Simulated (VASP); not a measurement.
Y: single point with PBEsol

Crystal: Y.

```
Y
1.0
     0.00000    2.48500    2.36075
     2.48500    0.00000    2.36075
     2.48500    2.48500    0.00000
Y
1
Direct
  0.00000 0.00000 0.00000
```

This cell differs from its parent crystal: strain +0.000 along x and y, -0.050 along z.

```yaml
Program: VASP 6.6.1
Task: single point
Functional: PBEsol
Potentials_or_basis: VASP PAW PBE potentials, release 64 (Y_sv)
Cutoff: 520 eV
k_mesh: 16 × 16 × 16
Occupations: gaussian, width 0.15 eV
Spin: no spin polarisation
Dipole_correction: no
Further_INCAR_settings: ALGO = Normal; EDIFF = 1e-06; NBANDS = 12
```

| Property | Result |
| --- | --- |
| Pressure | 2.4 GPa |
| Band gap on the k mesh | zero (an odd number of electrons rules out a gap without spin polarisation) |

Stress tensor (GPa, compression positive):
```
1.88 0.00 0.00
0.00 1.88 0.00
0.00 0.00 3.40
```

Levels at points of the mesh, in eV from the Fermi level:
```csv
k point,band 1,band 2,band 3,band 4,band 5,band 6,band 7,band 8,band 9,band 10
"(0.00, 0.00, 0.00)",-42.33,-21.95,-21.95,-21.95,-4.92,1.76,1.76,2.20,3.84,4.49
"(0.50, 0.00, 0.00)",-42.23,-22.77,-22.08,-22.02,-2.13,1.00,1.42,1.98,5.71,6.04
"(0.50, 0.50, 0.00)",-42.18,-22.71,-22.28,-22.28,-1.98,-1.19,3.09,5.87,6.37,6.37
"(0.50, 0.00, 0.50)",-42.20,-22.72,-22.25,-22.18,-2.03,-1.03,2.39,5.86,6.12,6.59
```

Wall time 3.2 min on 1 thread of Intel Xeon 8259CL (shared host), peak memory 0.28 GiB.

Caveat: the cell differs from its parent crystal (strain +0.000 along x and y, -0.050 along z); the PAW data sets were made with another functional, which shifts forces and pressure a little.
